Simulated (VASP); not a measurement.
# AlFe (CsCl type) in VASP: a series of runs

Runs on AlFe (CsCl type). Level: HSE06. Tasks: single point.

Everything below comes from runs of VASP 6.6.1. Logs are shortened: lines on timing, memory, paths and dates and some standing lists are left out, and cuts for length are marked.

### 1 The cell of the first run

It takes space group Pm-3m (No. 221, cubic). The conventional cell has a = 2.908 Å, b = 2.908 Å, c = 2.908 Å, α = 90.00°, β = 90.00°, γ = 90.00°. Fe (site symmetry m-3m) has 8 Al at 2.52 Å and 6 Fe at 2.91 Å within 3.3 Å. Al (site symmetry m-3m) has 8 Fe at 2.52 Å and 6 Al at 2.91 Å within 3.3 Å.

### 2 Single point, HSE06

POSCAR reads:

```
AlFe
1.0
    2.9077674890      0.0000000000      0.0000000000
    0.0000000000      2.9077674890      0.0000000000
    0.0000000000      0.0000000000      2.9077674890
Fe Al
1 1
Direct
    0.0000000000      0.0000000000      0.0000000000
    0.5000000000      0.5000000000      0.5000000000
```

INCAR.step1 reads:

```
ALGO     = Normal         # electronic algorithm
EDIFF    = 1E-5           # SCF threshold, eV
ENCUT    = 520            # plane-wave cutoff, eV
GGA      = PE             # functional
ISIF     = 2              # what is computed and relaxed
ISMEAR   = -1             # smearing method
LASPH    = T              # aspherical terms in the spheres
LCHARG   = F              # write CHGCAR
LREAL    = F              # projectors in reciprocal space
LWAVE    = T              # write WAVECAR
NBANDS   = 12             # bands
NELM     = 100            # most SCF steps
PREC     = Accurate       # precision mode
SIGMA    = 0.1            # smearing width, eV
```

INCAR.step2 reads:

```
ALGO     = Normal         # electronic algorithm
EDIFF    = 1E-6           # SCF threshold, eV
ENCUT    = 520            # plane-wave cutoff, eV
GGA      = PE             # functional
HFSCREEN = 0.2079         # screening, 1/A
ISIF     = 2              # what is computed and relaxed
ISMEAR   = -1             # smearing method
ISTART   = 1            
LASPH    = T              # aspherical terms in the spheres
LCHARG   = F              # write CHGCAR
LHFCALC  = T              # exact exchange
LREAL    = F              # projectors in reciprocal space
LWAVE    = F              # write WAVECAR
NBANDS   = 12             # bands
NELM     = 100            # most SCF steps
PREC     = Accurate       # precision mode
PRECFOCK = Normal       
SIGMA    = 0.1            # smearing width, eV
```

KPOINTS reads:

```
k-points
0
Gamma
  4 4 4
```

Potentials or basis: VASP PAW PBE potentials, release 64 (Fe, Al).

Started as:

```bash
cat potpaw_PBE.64/Fe/POTCAR potpaw_PBE.64/Al/POTCAR > POTCAR
cp INCAR.step1 INCAR
mpirun -np 1 vasp_std > vasp.out
cp INCAR.step2 INCAR
mpirun -np 1 vasp_std > vasp.out
```

OUTCAR:

```text
EDIFF = 1E-6
   ENCUT = 520
   GGA = PE
   HFSCREEN = 0.2079
   ISIF = 2
   ISMEAR = -1
   ISTART = 1
   LASPH = T
   LHFCALC = T
   LREAL = F
   NELM = 100
   PREC = Accurate
   PRECFOCK = Normal

 ion  position               nearest neighbor table
   1  0.000  0.000  0.000-   2 2.52   2 2.52   2 2.52   2 2.52   2 2.52   2 2.52   2 2.52   2 2.52

   2  0.500  0.500  0.500-   1 2.52   1 2.52   1 2.52   1 2.52   1 2.52   1 2.52   1 2.52   1 2.52

  LATTYP: Found a simple cubic cell.
 ALAT       =     2.9077674890

  Lattice vectors:

 A1 = (   2.9077674890,   0.0000000000,   0.0000000000)
 A2 = (   0.0000000000,   2.9077674890,   0.0000000000)
 A3 = (   0.0000000000,   0.0000000000,   2.9077674890)

Analysis of symmetry for initial positions (statically):
=====================================================================
 Subroutine PRICEL returns:
 Original cell was already a primitive cell.

 Routine SETGRP: Setting up the symmetry group for a
 simple cubic supercell.

 Subroutine GETGRP returns: Found 48 space group operations
 (whereof 48 operations were pure point group operations)
 out of a pool of 48 trial point group operations.

The static configuration has the point symmetry O_h .

Analysis of symmetry for dynamics (positions and initial velocities):
=====================================================================
 Subroutine PRICEL returns:
 Original cell was already a primitive cell.

 Routine SETGRP: Setting up the symmetry group for a
 simple cubic supercell.

 Subroutine GETGRP returns: Found 48 space group operations
 (whereof 48 operations were pure point group operations)
 out of a pool of 48 trial point group operations.

The dynamic configuration has the point symmetry O_h .

 Subroutine INISYM returns: Found 48 space group operations
 (whereof 48 operations are pure point group operations),
 and found     1 'primitive' translations

----------------------------------------------------------------------------------------

                                     Primitive cell

  volume of cell :      24.5855

  direct lattice vectors                    reciprocal lattice vectors
     2.907767489  0.000000000  0.000000000     0.343906452  0.000000000  0.000000000
     0.000000000  2.907767489  0.000000000     0.000000000  0.343906452  0.000000000
     0.000000000  0.000000000  2.907767489     0.000000000  0.000000000  0.343906452

  length of vectors
     2.907767489  2.907767489  2.907767489     0.343906452  0.343906452  0.343906452

  position of ions in fractional coordinates (direct lattice)
     0.000000000  0.000000000  0.000000000
     0.500000000  0.500000000  0.500000000

  ion indices of the primitive-cell ions
   primitive index   ion index
                 1           1
                 2           2

----------------------------------------------------------------------------------------

 KPOINTS: k-points

Automatic generation of k-mesh.
 Grid dimensions read from file:
 generate k-points for:    4    4    4

 Generating k-lattice:

  Cartesian coordinates                     Fractional coordinates (reciprocal lattice)
     0.085976613  0.000000000  0.000000000     0.250000000  0.000000000  0.000000000
     0.000000000  0.085976613  0.000000000     0.000000000  0.250000000  0.000000000
     0.000000000  0.000000000  0.085976613     0.000000000  0.000000000  0.250000000

  Length of vectors
     0.085976613  0.085976613  0.085976613

  Shift w.r.t. Gamma in fractional coordinates (k-lattice)
     0.000000000  0.000000000  0.000000000

 Subroutine IBZKPT returns following result:
 ===========================================

 Found     10 irreducible k-points:

 Following reciprocal coordinates:
            Coordinates               Weight
  0.000000  0.000000  0.000000      1.000000
  0.250000  0.000000  0.000000      6.000000
  0.500000  0.000000  0.000000      3.000000
  0.250000  0.250000  0.000000     12.000000
  0.500000  0.250000  0.000000     12.000000
  0.500000  0.500000  0.000000      3.000000
  0.250000  0.250000  0.250000      8.000000
  0.500000  0.250000  0.250000     12.000000
  0.500000  0.500000  0.250000      6.000000
  0.500000  0.500000  0.500000      1.000000
   k-points           NKPTS =     10   k-points in BZ     NKDIM =     64   number of bands    NBANDS=     12
   number of dos      NEDOS =    301   number of ions     NIONS =      2
   total plane-waves  NPLWV =  13824
   dimension x,y,z NGX =    24 NGY =   24 NGZ =   24
   dimension x,y,z NGXF=    48 NGYF=   48 NGZF=   48
   ions per type =               1   1
   NGX,Y,Z   is equivalent  to a cutoff of  13.72, 13.72, 13.72 a.u.
   NGXF,Y,Z  is equivalent  to a cutoff of  27.44, 27.44, 27.44 a.u.
 SYSTEM =  unknown system
   PREC   = accura    normal or accurate (medium, high low for compatibility)
   ISTART =      1    job   : 0-new  1-cont  2-samecut
   ICHARG =      0    charge: 1-file 2-atom 10-const
   ISPIN  =      1    spin polarized calculation?
   LNONCOLLINEAR =      F non collinear calculations
   LSORBIT =      F    spin-orbit coupling
   LASPH  =      T    aspherical Exc in radial PAW
   ENCUT  =  520.0 eV  38.22 Ry    6.18 a.u.   5.41  5.41  5.41*2*pi/ulx,y,z
   NELM   =    100;   NELMIN=  2; NELMDL=  0     # of ELM steps
   EDIFF  = 0.1E-05   stopping-criterion for ELM
   LREAL  =      F    real-space projection
   EDIFFG = 0.1E-04   stopping-criterion for IOM
   NSW    =      0    number of steps for IOM
   IBRION =     -1    ionic relax: 0-MD 1-quasi-New 2-CG
   NFREE  =      0    steps in history (QN), initial steepest desc. (CG)
   ISIF   =      2    stress and relaxation
   ISYM   =      3    0-nonsym 1-usesym 2-fastsym
   POTIM  = 0.5000    time-step for ionic-motion
   TEBEG  =    0.0;   TEEND  =   0.0 temperature during run
   PSTRESS=    0.0 pullay stress
   NELECT =      11.0000    total number of electrons
   NUPDOWN=      -1.0000    fix difference up-down
   EMIN   =  10.00;   EMAX   =-10.00  energy-range for DOS
   EFERMI =   0.00;   METHOD = LEGACY
   ISMEAR =    -1;   SIGMA  =   0.10  broadening in eV -4-tet -1-fermi 0-gaus
   EFERMI_NEDOS =   21; number of points for ismear=-14 and -15
   IALGO  =     38    algorithm
   IMIX   =      1    mixing-type and parameters
     AMIX     =   0.40;   BMIX     =  1.00
     AMIX_MAG =   1.60;   BMIX_MAG =  1.00
  volume/ion in A,a.u.               =      12.29        82.96
  Fermi-wavevector in a.u.,A,eV,Ry     =   1.252120  2.366164 21.331285  1.567805
  Thomas-Fermi vector in A             =   2.386036
   LORBIT       =      0    0 simple, 1 ext, 2 COOP (PROOUT), +10 PAW based schemes
   GGA     = PE    functional components
   LHFCALC =     T    Hartree Fock is set to
   PRECFOCK=normal    Normal, Fast or Accurate (Low or Medium for compatibility)
   ENCUT4O =  -1.0   cutoff for four orbital integrals eV
   NKREDX  =     1    reduce k-point grid by
   NKREDY  =     1    reduce k-point grid by
   NKREDZ  =     1    reduce k-point grid by
   AEXX    =    0.2500 exact exchange contribution
   HFSCREEN=    0.2079 screening length (either q_TF or 0.3 A-1)
   HFSCREENC=   0.2079 screening length for correlation (either q_TF or 0.3 A-1)
   ENCUTFOCK=  -1.0 apply spherical cutoff to Coloumb kernel
   IVDW    =     0    specifies the selected vdW correction
   LEPSILON=     F    determine dielectric tensor
   LRPA    =     F    only Hartree local field effects (RPA)
 non-spin polarized calculation
  energy-cutoff  :      520.00
  volume of cell :       24.59
 maximum number of plane-waves:       691
 NGX is ok and might be reduce to    24
  NGX = 18; NGY = 18; NGZ = 18

 number of electron      10.9999995 magnetization

 Free energy of the ion-electron system (eV)
  ---------------------------------------------------
  ext. energy  EPLUGINS =         0.00000000
  ---------------------------------------------------
  free energy    TOTEN  =       -15.02400248 eV

  energy without entropy =      -14.98464631  energy(sigma->0) =      -15.00432440

 E-fermi :   6.9233     XC(G=0):  -9.7887

 val. band max:        6.8638120916   @ k =   0.2500   0.0000   0.0000
 cond. band min:       6.9543190528   @ k =   0.5000   0.0000   0.0000
 fundamental gap:      0.0905069611
 Fermi energy:         6.9233033850

 k-point     1 :       0.0000    0.0000    0.0000
  band No.  band energies     occupation
      1      -4.0647      2.00000
      2       4.9681      2.00000
      3       4.9681      2.00000
      4       6.7758      1.62756
      5       6.7758      1.62752
      6       6.7758      1.62750
      7      14.3827      0.00000
      8      14.3827      0.00000
      9      14.3827      0.00000
     10      17.9141      0.00000
     11      17.9141      0.00000
     12      23.8143      0.00000

 k-point     2 :       0.2500    0.0000    0.0000
  band No.  band energies     occupation
      1      -2.8044      2.00000
      2       4.3253      2.00000
      3       5.3146      2.00000
      4       6.1769      1.99885
      5       6.1769      1.99885
      6       6.8638      1.28898
      7      10.4928      0.00000
      8      16.0220      0.00000
      9      16.0220      0.00000
     10      17.4493      0.00000
     11      21.1475      0.00000
     12      24.9695      0.00000

 k-point     3 :       0.5000    0.0000    0.0000
  band No.  band energies     occupation
      1       0.4817      2.00000
      2       0.8170      2.00000
      3       5.7013      1.99999
      4       5.7013      1.99999
      5       5.7044      1.99999
      6       6.9543      0.84615
      7       9.5486      0.00000
      8      16.8737      0.00000
      9      19.4358      0.00000
     10      19.4358      0.00000
     11      20.2064      0.00000
     12      20.2064      0.00000
[... 76 lines left out ...]
 k-point     9 :       0.5000    0.5000    0.2500
  band No.  band energies     occupation
      1       2.3691      2.00000
      2       3.7414      2.00000
      3       3.7414      2.00000
      4       6.3819      1.99114
      5       8.3831      0.00000
      6       8.3831      0.00000
      7       9.0603      0.00000
      8      11.7116      0.00000
      9      12.0390      0.00000
     10      16.5527      0.00000
     11      17.8941      0.00000
     12      17.8941      0.00000

 k-point    10 :       0.5000    0.5000    0.5000
  band No.  band energies     occupation
      1       3.1761      2.00000
      2       3.1761      2.00000
      3       3.1761      2.00000
      4       9.0433      0.00000
      5       9.0433      0.00000
      6      10.9204      0.00000
      7      10.9204      0.00000
      8      10.9204      0.00000
      9      11.9736      0.00000
     10      14.0729      0.00000
     11      14.0729      0.00000
     12      14.0729      0.00000

------------------------ aborting loop because EDIFF is reached ----------------------------------------

  FORCE on cell =-STRESS in cart. coord.  units (eV):
  Direction    XX          YY          ZZ          XY          YZ          ZX
  --------------------------------------------------------------------------------------
  -------------------------------------------------------------------------------------
  Total       -2.4475522     -2.4475522     -2.4475522     -0.0000000      0.0000000     -0.0000000
  in kB     -159.5010370   -159.5010370   -159.5010370     -0.0000000      0.0000000     -0.0000000
  external PRESSURE =    -159.5010370 kB  Pullay stress =       0.0000000 kB

 VOLUME and BASIS-vectors are now :
 -----------------------------------------------------------------------------
  energy-cutoff  :      520.00
  volume of cell :       24.59
      direct lattice vectors                 reciprocal lattice vectors
     2.907767489  0.000000000  0.000000000     0.343906452  0.000000000  0.000000000
     0.000000000  2.907767489  0.000000000     0.000000000  0.343906452  0.000000000
     0.000000000  0.000000000  2.907767489     0.000000000  0.000000000  0.343906452

 POSITION                                       TOTAL-FORCE (eV/Angst)
 -----------------------------------------------------------------------------------
      0.00000      0.00000      0.00000         0.000000      0.000000      0.000000
      1.45388      1.45388      1.45388         0.000000      0.000000      0.000000
 -----------------------------------------------------------------------------------
    total drift:                                0.000011      0.000010      0.000011

  FREE ENERGIE OF THE ION-ELECTRON SYSTEM (eV)
  ---------------------------------------------------
  free  energy   TOTEN  =       -15.0240024830 eV

  energy  without entropy=      -14.9846463146  energy(sigma->0) =      -15.00432440
```

Wall time 2.3 min (1 thread of Intel Xeon 6975P-C (Granite Rapids), shared host); peak memory 0.24 GiB.

Results:

```yaml
Free_energy: -15.0240 eV
Pressure: -16.0 GPa
Band_gap_on_the_k_mesh: zero (an odd number of electrons rules out a gap without spin polarisation)
```

Levels at points of the mesh, in eV from the Fermi level:
```tsv
k point	band 2	band 3	band 4	band 5	band 6	band 7	band 8	band 9	band 10	band 11
(0.00, 0.00, 0.00)	-1.96	-1.96	-0.15	-0.15	-0.15	7.46	7.46	7.46	10.99	10.99
(0.50, 0.00, 0.00)	-6.11	-1.22	-1.22	-1.22	0.03	2.63	9.95	12.51	12.51	13.28
(0.50, 0.50, 0.00)	-2.05	-1.86	-1.86	-0.91	-0.91	2.15	4.89	5.09	14.01	17.42
(0.50, 0.50, 0.50)	-3.75	-3.75	2.12	2.12	4.00	4.00	4.00	5.05	7.15	7.15
```

Caveat: the k points lie up to 0.54 Å⁻¹ apart, too coarse for converged energies and pressures of a metal; the PAW data sets were made with another functional, which shifts forces and pressure a little; the run has no spin polarisation. Spin polarisation is off, so any magnetic state and its effect on volume and gap are missing.

### 3 Single point, HSE06

This run uses another cell than the first one, of 11.82 Å³/atom.

POSCAR reads:

```
AlFe
1.0
    2.8700000000      0.0000000000      0.0000000000
    0.0000000000      2.8700000000      0.0000000000
    0.0000000000      0.0000000000      2.8700000000
Fe Al
1 1
Direct
    0.0120700405      0.0120700405      0.0120700405
    0.5000000000      0.5000000000      0.5000000000
```

INCAR.step1 reads:

```
SYSTEM = AlFe
PREC = Accurate ; ENCUT = 520
EDIFF = 1E-5 ; ISMEAR = -1
SIGMA = 0.1 ; LREAL = .FALSE.
LASPH = .TRUE. ; NELM = 80
ALGO = Normal ; ISIF = 2
LWAVE = .TRUE. ; LCHARG = .FALSE.
GGA = PE ; NBANDS = 12
```

INCAR.step2 reads:

```
SYSTEM = AlFe
PREC = Accurate ; ENCUT = 520
EDIFF = 1E-6 ; ISMEAR = -1
SIGMA = 0.1 ; LREAL = .FALSE.
LASPH = .TRUE. ; NELM = 80
ALGO = Normal ; ISIF = 2
LWAVE = .FALSE. ; LCHARG = .FALSE.
GGA = PE ; LHFCALC = .TRUE.
HFSCREEN = 0.2079 ; PRECFOCK = Normal
ISTART = 1 ; NBANDS = 12
```

KPOINTS reads:

```
regular mesh
0
G
  4 4 4
  0 0 0
```

Potentials or basis: VASP PAW PBE potentials, release 64 (Fe, Al).

Started as:

```bash
cat potpaw_PBE.64/Fe/POTCAR potpaw_PBE.64/Al/POTCAR > POTCAR
cp INCAR.step1 INCAR
mpirun -np 1 vasp_std > vasp.out
cp INCAR.step2 INCAR
mpirun -np 1 vasp_std > vasp.out
```

Wall time 2.4 min (1 thread of Intel Xeon 6975P-C (Granite Rapids), shared host); peak memory 0.23 GiB.

Results (log left out):

```
Free energy            : -15.0887 eV
Pressure               : -9.9 GPa
Largest force          : 0.436 eV/Å
Band gap on the k mesh : zero (an odd number of electrons rules out a gap without spin polarisation)
```

Forces in eV/Å, atoms in the order of the input:
```
Fe  -0.252 -0.252 -0.252
Al   0.252  0.252  0.252
```

Stress tensor (GPa, compression positive):
```
-9.95  0.18  0.18
 0.18 -9.95  0.18
 0.18  0.18 -9.95
```

Levels at points of the mesh, in eV from the Fermi level:
| k point | band 3 | band 4 | band 5 | band 6 | band 7 | band 8 | band 9 | band 10 |
| --- | --- | --- | --- | --- | --- | --- | --- | --- |
| (0.00, 0.00, 0.00) | -2.14 | -0.16 | -0.13 | -0.13 | 7.70 | 7.70 | 7.71 | 11.22 |
| (0.50, 0.00, 0.00) | -1.36 | -1.28 | -1.27 | 0.05 | 2.70 | 10.04 | 12.79 | 12.79 |
| (0.50, 0.50, 0.00) | -1.92 | -1.88 | -0.96 | -0.95 | 2.19 | 5.07 | 5.40 | 14.50 |
| (0.50, 0.50, 0.50) | -3.91 | 2.16 | 2.16 | 4.04 | 4.04 | 4.04 | 5.42 | 7.43 |

Caveat: the k points lie up to 0.55 Å⁻¹ apart, too coarse for converged energies and pressures of a metal; the PAW data sets were made with another functional, which shifts forces and pressure a little; the run has no spin polarisation. Spin polarisation is off, so any magnetic state and its effect on volume and gap are missing.

(Part 1 of 2 ends here.)

The gap in the log of VASP goes by the Fermi energy; the results here count the filled bands.